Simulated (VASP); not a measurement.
# PtS2 in VASP: single point with PBE

Aim: the single point of PtS2 with PBE.

Program: VASP 6.6.1. These are calculated values, not measurements. Logs are shortened: lines on timing, memory, paths and dates and some standing lists are left out, and cuts for length are marked.

**1. The cell of the first run**

The cell holds a slab with vacuum, 3 atoms: a = 3.590 Å, b = 3.590 Å, c = 22.460 Å, α = 90.00°, β = 90.00°, γ = 120.00°.

**2. Single point, PBE**

INCAR

```
SYSTEM = PtS2
ALGO = Normal
DIPOL = 0.5 0.5 0.382
EDIFF = 1E-6
ENCUT = 400
GGA = PE
GGA_COMPAT = .FALSE.
IDIPOL = 3
ISIF = 2
ISMEAR = 0
LASPH = .TRUE.
LCHARG = .TRUE.
LDIPOL = .TRUE.
LELF = .TRUE.
LREAL = .FALSE.
LVACPOTAV = .TRUE.
LVHAR = .TRUE.
LWAVE = .FALSE.
NBANDS = 18
NELM = 120
NELMDL = -8
PREC = Accurate
SIGMA = 0.04
```

KPOINTS

```
k-points
0
G
  12 12 1
  0 0 0
```

POSCAR

```
PtS2
1.0
    3.5900799202      0.0000000000      0.0000000000
   -1.7950399601      3.1091004125      0.0000000000
    0.0000000000      0.0000000000     22.4600000000
S Pt
2 1
Direct
    0.3333333333      0.6666666667      0.3272405628
    0.6666666667      0.3333333333      0.4359289832
    0.0000000000      0.0000000000      0.3816021874
```

Potentials or basis: VASP PAW PBE potentials, release 64 (S, Pt).

Started as:

```bash
$ cat potpaw_PBE.64/S/POTCAR potpaw_PBE.64/Pt/POTCAR > POTCAR
$ mpirun -np 1 vasp_std > vasp.out
```

OUTCAR:

```text
SYSTEM = PtS2
   EDIFF = 1E-6
   ENCUT = 400
   GGA = PE
   ISIF = 2
   ISMEAR = 0
   LASPH = .TRUE.
   LREAL = .FALSE.
   NELM = 120
   NELMDL = -8
   PREC = Accurate

 ion  position               nearest neighbor table
   1  0.333  0.667  0.327-   3 2.41   3 2.41   3 2.41
   2  0.667  0.333  0.436-   3 2.41   3 2.41   3 2.41
   3  0.000  0.000  0.382-   2 2.41   2 2.41   2 2.41   1 2.41   1 2.41   1 2.41

  LATTYP: Found a hexagonal cell.
 ALAT       =     3.5900799202
 C/A-ratio  =     6.2561281362

  Lattice vectors:

 A1 = (   3.5900799202,   0.0000000000,   0.0000000000)
 A2 = (  -1.7950399601,   3.1091004125,   0.0000000000)
 A3 = (   0.0000000000,   0.0000000000,  22.4600000000)

Analysis of symmetry for initial positions (statically):
=====================================================================
 Subroutine PRICEL returns:
 Original cell was already a primitive cell.

 Routine SETGRP: Setting up the symmetry group for a
 hexagonal supercell.

 Subroutine GETGRP returns: Found  6 space group operations
 (whereof  6 operations were pure point group operations)
 out of a pool of 24 trial point group operations.

The static configuration has the point symmetry C_3v.

Analysis of symmetry for dynamics (positions and initial velocities):
=====================================================================
 Subroutine PRICEL returns:
 Original cell was already a primitive cell.

 Routine SETGRP: Setting up the symmetry group for a
 hexagonal supercell.

 Subroutine GETGRP returns: Found  6 space group operations
 (whereof  6 operations were pure point group operations)
 out of a pool of 24 trial point group operations.

The dynamic configuration has the point symmetry C_3v.

 Subroutine INISYM returns: Found  6 space group operations
 (whereof  6 operations are pure point group operations),
 and found     1 'primitive' translations

----------------------------------------------------------------------------------------

                                     Primitive cell

  volume of cell :     250.6967

  direct lattice vectors                    reciprocal lattice vectors
     3.590079920  0.000000000  0.000000000     0.278545331  0.160818222  0.000000000
    -1.795039960  3.109100413  0.000000000     0.000000000  0.321636444  0.000000000
     0.000000000  0.000000000 22.460000000     0.000000000  0.000000000  0.044523598

  length of vectors
     3.590079920  3.590079920 22.460000000     0.321636444  0.321636444  0.044523598

  position of ions in fractional coordinates (direct lattice)
     0.333333333  0.666666667  0.327240563
     0.666666667  0.333333333  0.435928983
     0.000000000  0.000000000  0.381602187

  ion indices of the primitive-cell ions
   primitive index   ion index
                 1           1
                 2           2
                 3           3

----------------------------------------------------------------------------------------

 KPOINTS: k-points

Automatic generation of k-mesh.
 Grid dimensions read from file:
 generate k-points for:   12   12    1

 Generating k-lattice:

  Cartesian coordinates                     Fractional coordinates (reciprocal lattice)
     0.023212111  0.013401518  0.000000000     0.083333333  0.000000000  0.000000000
     0.000000000  0.026803037  0.000000000     0.000000000  0.083333333  0.000000000
     0.000000000  0.000000000  0.044523598     0.000000000  0.000000000  1.000000000

  Length of vectors
     0.026803037  0.026803037  0.044523598

  Shift w.r.t. Gamma in fractional coordinates (k-lattice)
     0.000000000  0.000000000  0.000000000

 Subroutine IBZKPT returns following result:
 ===========================================

 Found     19 irreducible k-points:

 Following reciprocal coordinates:
            Coordinates               Weight
  0.000000  0.000000  0.000000      1.000000
  0.083333  0.000000  0.000000      6.000000
  0.166667  0.000000  0.000000      6.000000
  0.250000  0.000000  0.000000      6.000000
  0.333333 -0.000000  0.000000      6.000000
  0.416667  0.000000  0.000000      6.000000
[... 11 lines left out ...]
  0.333333  0.250000  0.000000     12.000000
  0.333333  0.333333  0.000000      2.000000
   k-points           NKPTS =     19   k-points in BZ     NKDIM =     19   number of bands    NBANDS=     18
   number of dos      NEDOS =    301   number of ions     NIONS =      3
   total plane-waves  NPLWV =  86400
   dimension x,y,z NGX =    24 NGY =   24 NGZ =  150
   dimension x,y,z NGXF=    48 NGYF=   48 NGZF=  300
   ions per type =               2   1
   NGX,Y,Z   is equivalent  to a cutoff of  11.11, 11.11, 11.10 a.u.
   NGXF,Y,Z  is equivalent  to a cutoff of  22.23, 22.23, 22.21 a.u.
 SYSTEM =  PtS2
   PREC   = accura    normal or accurate (medium, high low for compatibility)
   ISTART =      0    job   : 0-new  1-cont  2-samecut
   ICHARG =      2    charge: 1-file 2-atom 10-const
   ISPIN  =      1    spin polarized calculation?
   LNONCOLLINEAR =      F non collinear calculations
   LSORBIT =      F    spin-orbit coupling
   LASPH  =      T    aspherical Exc in radial PAW
   ENCUT  =  400.0 eV  29.40 Ry    5.42 a.u.   5.85  5.85 36.63*2*pi/ulx,y,z
   NELM   =    120;   NELMIN=  2; NELMDL= -8     # of ELM steps
   EDIFF  = 0.1E-05   stopping-criterion for ELM
   LREAL  =      F    real-space projection
   EDIFFG = 0.1E-04   stopping-criterion for IOM
   NSW    =      0    number of steps for IOM
   IBRION =     -1    ionic relax: 0-MD 1-quasi-New 2-CG
   NFREE  =      0    steps in history (QN), initial steepest desc. (CG)
   ISIF   =      2    stress and relaxation
   ISYM   =      2    0-nonsym 1-usesym 2-fastsym
   POTIM  = 0.5000    time-step for ionic-motion
   TEBEG  =    0.0;   TEEND  =   0.0 temperature during run
   PSTRESS=    0.0 pullay stress
   NELECT =      22.0000    total number of electrons
   NUPDOWN=      -1.0000    fix difference up-down
   EMIN   =  10.00;   EMAX   =-10.00  energy-range for DOS
   EFERMI =   0.00;   METHOD = LEGACY
   ISMEAR =     0;   SIGMA  =   0.04  broadening in eV -4-tet -1-fermi 0-gaus
   EFERMI_NEDOS =   21; number of points for ismear=-14 and -15
   IALGO  =     38    algorithm
   IMIX   =      4    mixing-type and parameters
     AMIX     =   0.40;   BMIX     =  1.00
     AMIX_MAG =   1.60;   BMIX_MAG =  1.00
  volume/ion in A,a.u.               =      83.57       563.93
  Fermi-wavevector in a.u.,A,eV,Ry     =   0.727500  1.374775  7.200964  0.529256
  Thomas-Fermi vector in A             =   1.818739
   LORBIT       =      0    0 simple, 1 ext, 2 COOP (PROOUT), +10 PAW based schemes
   GGA     = PE    functional components
   LHFCALC =     F    Hartree Fock is set to
   AEXX    =    0.0000 exact exchange contribution
   IVDW    =     0    specifies the selected vdW correction
   LEPSILON=     F    determine dielectric tensor
   LRPA    =     F    only Hartree local field effects (RPA)
 non-spin polarized calculation
 Gauss-broadening in eV      SIGMA  =   0.04
  energy-cutoff  :      400.00
  volume of cell :      250.70
 maximum number of plane-waves:      4584
 NGX is ok and might be reduce to    24
   NGX = 11   NGY = 11   NGZ = 73

 dipolmoment           0.000000      0.000000      0.000017 electrons x Angstroem

 number of electron      22.0000000 magnetization

 dipolmoment           0.000000      0.000000     -0.000020 electrons x Angstroem

 Free energy of the ion-electron system (eV)
  ---------------------------------------------------
  ext. energy  EPLUGINS =         0.00000000
  ---------------------------------------------------
  free energy    TOTEN  =       -15.45589848 eV

  energy without entropy =      -15.45589848  energy(sigma->0) =      -15.45589848

 E-fermi :  -3.5006     XC(G=0):  -2.9065

 val. band max:       -3.6723568730   @ k =   0.1667   0.1667   0.0000
 cond. band min:      -1.9237782852   @ k =   0.2500   0.0000   0.0000
 fundamental gap:      1.7485785878
 Fermi energy:        -3.5005519278

 k-point     1 :       0.0000    0.0000    0.0000
  band No.  band energies     occupation
      1     -17.6090      2.00000
      2     -15.3974      2.00000
      3      -9.1802      2.00000
      4      -9.1802      2.00000
      5      -8.7693      2.00000
      6      -6.4944      2.00000
[... 10 lines left out ...]
     17       2.6314      0.00000
     18       3.4852      0.00000

 k-point     2 :       0.0833    0.0000    0.0000
  band No.  band energies     occupation
      1     -17.5252      2.00000
      2     -15.4190      2.00000
      3      -9.1657      2.00000
      4      -9.1261      2.00000
      5      -8.6938      2.00000
      6      -6.6250      2.00000
[... 10 lines left out ...]
     17       2.8905      0.00000
     18       3.6100      0.00000

 k-point     3 :       0.1667    0.0000    0.0000
  band No.  band energies     occupation
      1     -17.2843      2.00000
      2     -15.4783      2.00000
      3      -9.1089      2.00000
      4      -8.9803      2.00000
      5      -8.4834      2.00000
      6      -7.0543      2.00000
[... 10 lines left out ...]
     17       3.1916      0.00000
     18       3.8461      0.00000

 k-point     4 :       0.2500    0.0000    0.0000
  band No.  band energies     occupation
      1     -16.9205      2.00000
      2     -15.5595      2.00000
      3      -9.0201      2.00000
      4      -8.7956      2.00000
      5      -8.2618      2.00000
      6      -7.6094      2.00000
[... 10 lines left out ...]
     17       3.6713      0.00000
     18       4.4295      0.00000

 k-point     5 :       0.3333   -0.0000    0.0000
  band No.  band energies     occupation
      1     -16.5035      2.00000
      2     -15.6387      2.00000
      3      -9.2023      2.00000
      4      -8.6519      2.00000
      5      -8.2843      2.00000
      6      -7.5210      2.00000
[... 10 lines left out ...]
     17       4.2081      0.00000
     18       4.4929      0.00000

 k-point     6 :       0.4167    0.0000    0.0000
  band No.  band energies     occupation
      1     -16.1550      2.00000
      2     -15.6880      2.00000
      3      -9.6985      2.00000
      4      -8.5892      2.00000
      5      -7.9654      2.00000
      6      -7.2914      2.00000
[... 10 lines left out ...]
     17       4.7672      0.00000
     18       5.3932      0.00000

 k-point     7 :       0.5000    0.0000    0.0000
  band No.  band energies     occupation
      1     -16.0217      2.00000
      2     -15.6964      2.00000
      3      -9.9217      2.00000
      4      -8.5765      2.00000
      5      -7.6129      2.00000
      6      -7.3930      2.00000
[... 10 lines left out ...]
     17       5.3979      0.00000
     18       5.9476      0.00000

 k-point     8 :       0.0833    0.0833    0.0000
  band No.  band energies     occupation
      1     -17.3627      2.00000
      2     -15.4594      2.00000
      3      -9.1259      2.00000
      4      -9.0292      2.00000
      5      -8.5514      2.00000
      6      -6.8081      2.00000
[... 10 lines left out ...]
     17       3.4250      0.00000
     18       3.7010      0.00000
[... 124 lines left out ...]
     17       4.7486      0.00000
     18       5.0567      0.00000

 k-point    15 :       0.3333    0.1667    0.0000
  band No.  band energies     occupation
      1     -16.0207      2.00000
      2     -15.7131      2.00000
      3      -9.4464      2.00000
      4      -8.6837      2.00000
      5      -7.9397      2.00000
      6      -7.2342      2.00000
[... 10 lines left out ...]
     17       5.1755      0.00000
     18       5.6757      0.00000

 k-point    16 :       0.4167    0.1667    0.0000
  band No.  band energies     occupation
      1     -15.9030      2.00000
      2     -15.7188      2.00000
      3      -9.6293      2.00000
      4      -8.6812      2.00000
      5      -7.7559      2.00000
      6      -7.2190      2.00000
[... 10 lines left out ...]
     17       5.4132      0.00000
     18       5.5623      0.00000

 k-point    17 :       0.2500    0.2500    0.0000
  band No.  band energies     occupation
      1     -16.0204      2.00000
      2     -15.7185      2.00000
      3      -9.1802      2.00000
      4      -8.6850      2.00000
      5      -8.2078      2.00000
      6      -7.3420      2.00000
[... 10 lines left out ...]
     17       5.5794      0.00000
     18       5.7700      0.00000

 k-point    18 :       0.3333    0.2500    0.0000
  band No.  band energies     occupation
      1     -15.8249      2.00000
      2     -15.7397      2.00000
      3      -9.2799      2.00000
      4      -8.7151      2.00000
      5      -8.2828      2.00000
      6      -7.1584      2.00000
[... 10 lines left out ...]
     17       5.6196      0.00000
     18       6.0712      0.00000

 k-point    19 :       0.3333    0.3333    0.0000
  band No.  band energies     occupation
      1     -15.7509      2.00000
      2     -15.7488      2.00000
      3      -8.9857      2.00000
      4      -8.7295      2.00000
      5      -8.7284      2.00000
      6      -7.0722      2.00000
[... 10 lines left out ...]
     17       5.6929      0.00000
     18       5.7061      0.00000

------------------------ aborting loop because EDIFF is reached ----------------------------------------

  FORCE on cell =-STRESS in cart. coord.  units (eV):
  Direction    XX          YY          ZZ          XY          YZ          ZX
  --------------------------------------------------------------------------------------
  -------------------------------------------------------------------------------------
  Total       -0.4749729     -0.4749729     -0.0947502     -0.0000000      0.0000000     -0.0000000
  in kB       -3.0355041     -3.0355041     -0.6055392     -0.0000000      0.0000000     -0.0000000
  external PRESSURE =      -2.2255158 kB  Pullay stress =       0.0000000 kB

 VOLUME and BASIS-vectors are now :
 -----------------------------------------------------------------------------
  energy-cutoff  :      400.00
  volume of cell :      250.70
      direct lattice vectors                 reciprocal lattice vectors
     3.590079920  0.000000000  0.000000000     0.278545331  0.160818222  0.000000000
    -1.795039960  3.109100413  0.000000000     0.000000000  0.321636444  0.000000000
     0.000000000  0.000000000 22.460000000     0.000000000  0.000000000  0.044523598

 POSITION                                       TOTAL-FORCE (eV/Angst)
 -----------------------------------------------------------------------------------
     -0.00000      2.07273      7.34982         0.000000      0.000000      0.045212
      1.79504      1.03637      9.79096        -0.000000      0.000000     -0.038391
      0.00000      0.00000      8.57079         0.000000      0.000000     -0.006821
 -----------------------------------------------------------------------------------
    total drift:                               -0.000000      0.000000      0.000337

  FREE ENERGIE OF THE ION-ELECTRON SYSTEM (eV)
  ---------------------------------------------------
  free  energy   TOTEN  =       -15.4558984768 eV

  energy  without entropy=      -15.4558984768  energy(sigma->0) =      -15.45589848

 vacuum level on the upper side and lower side of the slab         2.670         2.671
```

Run time: 1.7 min. Hardware: 1 thread of Intel Xeon 8259CL, shared host; peak memory 0.29 GiB.

What came out:

```
Free energy            : -15.4559 eV
Largest force          : 0.045 eV/Å
Band gap on the k mesh : 1.75 eV (least direct gap 1.89 eV)
```

Forces on the atoms (eV/Å):
```
S    0.000  0.000  0.045
S    0.000  0.000 -0.038
Pt   0.000  0.000 -0.007
```

Levels at points of the mesh, in eV from the valence-band top:
```
           k point  band 8  band 9  band 10  band 11  band 12  band 13  band 14  band 15
(0.00, 0.00, 0.00)   -0.77   -0.63    -0.30    -0.30     3.17     3.17     5.39     5.82
(0.50, 0.00, 0.00)   -2.11   -2.04    -1.68    -1.34     2.75     2.96     5.53     6.80
```

Caveat: spin-orbit coupling is left out, which moves the levels of the heavy elements.
